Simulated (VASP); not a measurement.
Set up this calculation in VASP 6.6.1, as the native input.

| Property | Result |
| --- | --- |
| Task | electric field gradients |
| Functional | PBEsol |
| Potentials or basis | VASP PAW PBE potentials, release 64 (Sb, Br) |
| Cutoff | 400 eV |
| k mesh | 9 × 9 × 1 |
| Occupations | fermi-dirac, width 0.02 eV |
| Spin | non-collinear spin, zero start, spin-orbit coupling |
| Starting moments | [[0, 0, 0], [0, 0, 0], [0, 0, 0], [0, 0, 0]] μB |
| Dipole correction | yes |
| Further INCAR settings | ALGO = Normal; EDIFF = 1e-08; NBANDS = 38; NELMDL = -8 |

The structure of SbBr lies in POSCAR:

```
SbBr
1.0
    4.6679318188      0.0000000000      0.0000000000
   -2.3339659094      4.0425475382      0.0000000000
    0.0000000000      0.0000000000     22.4921000000
Sb Br
2 2
Direct
    0.3333333333      0.6666666667      0.4692976704
    0.6666666667      0.3333333333      0.5307023296
    0.3333333333      0.6666666667      0.3556804345
    0.6666666667      0.3333333333      0.6443195655
```

One way to write it, as run:

INCAR

```
PREC = Accurate
ENCUT = 400
EDIFF = 1E-8
ISMEAR = -1
SIGMA = 0.02
LREAL = False
LASPH = True
NELM = 200
ALGO = Normal
ISIF = 2
LWAVE = False
LCHARG = False
MAGMOM = 0 0 0 0 0 0 0 0 0 0 0 0
LORBIT = 11
LSORBIT = True
GGA_COMPAT = False
LORBMOM = True
LDIPOL = True
IDIPOL = 3
DIPOL = 0.5 0.5 0.500
GGA = PS
LEFG = True
NBANDS = 38
NELMDL = -8
```

KPOINTS

```
regular mesh
0
Gamma
  9 9 1
```

Potentials or basis: VASP PAW PBE potentials, release 64 (Sb, Br).

The run is started by

```sh
$ cat potpaw_PBE.64/Sb/POTCAR potpaw_PBE.64/Br/POTCAR > POTCAR
$ mpirun -np 1 vasp_ncl > vasp.out
```

It gave:

* Largest force: 0.039 eV/Å
* Net moment: 0.00 μB per cell
* Largest electric field gradient by atom: Sb +196.8; Br +409.3 V/Å²
* Valence electrons inside the program's atomic spheres: Sb 2.36; Br 4.80

Caveat: without QUAD_EFG the Cq values of the log hold for a quadrupole moment of 1 mb, not for the nuclei; the PAW data sets were made with another functional, which shifts forces and pressure a little.

Run time: 19 min on 1 thread of Intel Xeon 8259CL, on a shared host, peak memory 0.96 GiB.
